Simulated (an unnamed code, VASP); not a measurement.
This is a calculation of FeO for the unnamed code.

File input.yaml:

```yaml
crystal:
  lattice:
    - [0.0, 2.1554, 2.1554]
    - [2.1554, 0.0, 2.1554]
    - [2.1554, 2.1554, 0.0]
  atoms:
    - { symbol: Fe, position: [0.0, 0.0, 0.0], spin: 3.0 }
    - { symbol: O, position: [0.5, 0.5, 0.5] }
kpoints:
  mp_grid: { grid: [11, 11, 11] }
scf:
  occupations: { method: fermi_dirac, width: 0.05 }
hamiltonian:
  xc: pbe
  dispersion: d4
  pseudopotentials: { kind: all_electron, lapw: { basis_error: 0.001 } }
magnetization:
  spin_polarized: true
output:
  forces: true
  stress: true
relax:
  f_tol: 0.02
  max_steps: 60
  cell: {}
```

Potentials or basis: all-electron LAPW, scalar-relativistic.

Launch:

```bash
$ dft run input.yaml --threads 2 --pin off --max-ram 6144MiB --backend cpu --events-out ev --progress --plain --runs-dir out
```

Q: Set up the same calculation for VASP 6.6.1. Potentials there: VASP PAW PBE potentials, release 64 (Fe, O).

A: As run (the cutoff follows the program's own potentials):

File INCAR:

```
PREC     = Accurate       # precision mode
ENCUT    = 600            # plane-wave cutoff, eV
EDIFF    = 1E-6           # SCF threshold, eV
ISMEAR   = -1             # smearing method
SIGMA    = 0.05           # smearing width, eV
LREAL    = False          # projectors in reciprocal space
LASPH    = True           # aspherical terms in the spheres
NELM     = 150            # most SCF steps
ALGO     = Normal         # electronic algorithm
ISIF     = 3              # what is computed and relaxed
LWAVE    = False          # write WAVECAR
LCHARG   = False          # write CHGCAR
ISPIN    = 2              # spin polarisation
MAGMOM   = 3 0            # initial moments
LORBIT   = 11             # projections on sites
LMAXMIX  = 4              # l up to which the mixer works
GGA      = PE             # functional
IVDW     = 13             # dispersion correction
IBRION   = 2              # ionic algorithm
NSW      = 80             # ionic steps
EDIFFG   = -0.02          # ionic threshold
```

Contents of KPOINTS:

```
regular mesh
0
Gamma
  11 11 11
```

File POSCAR:

```
FeO
1.0
    0.0000000000      2.1554000000      2.1554000000
    2.1554000000      0.0000000000      2.1554000000
    2.1554000000      2.1554000000      0.0000000000
Fe O
1 1
Direct
    0.0000000000      0.0000000000      0.0000000000
    0.5000000000      0.5000000000      0.5000000000
```

Potentials or basis: VASP PAW PBE potentials, release 64 (Fe, O).

Launch:

```console
$ cat potpaw_PBE.64/Fe/POTCAR potpaw_PBE.64/O/POTCAR > POTCAR
$ mpirun -np 1 vasp_std > vasp.out
```

Both were run:

|  | VASP | unnamed code | unnamed code less VASP |
| --- | --- | --- | --- |
| net moment per atom (μB) | 2.00 | 2.00 | 0.000 |
| size of the moment on the site where the two differ most (μB) | 3.62 | 3.60 | -0.017 |
| relaxed volume (Å³/atom) | 9.84 | 9.84 | 0.000 |
| relaxed length of the cell vector where the two differ most (Å) | 3.030 | 3.030 | 0.0000 |

Site moments also hang on the region over which each program counts them. The unnamed code ran all-electron here, and VASP with PAW potentials.

Run times:

|  | unnamed code | VASP |
| --- | --- | --- |
| wall time | 74 s | not given |
| run on | 2 threads | 1 core |
| processor | Arm Neoverse V1 | Intel Xeon 8259CL |
| launch command | `dft run input.yaml --threads 2 --pin off --max-ram 6144MiB --backend cpu --events-out ev --progress --plain --runs-dir out` | `mpirun -np 1 vasp_std > vasp.out` |

Each run was timed once on a shared host, so it is rough. The unnamed code's time covers its whole relaxation, of 11 steps. The unnamed code was a development build. These times show the scale of the cost.
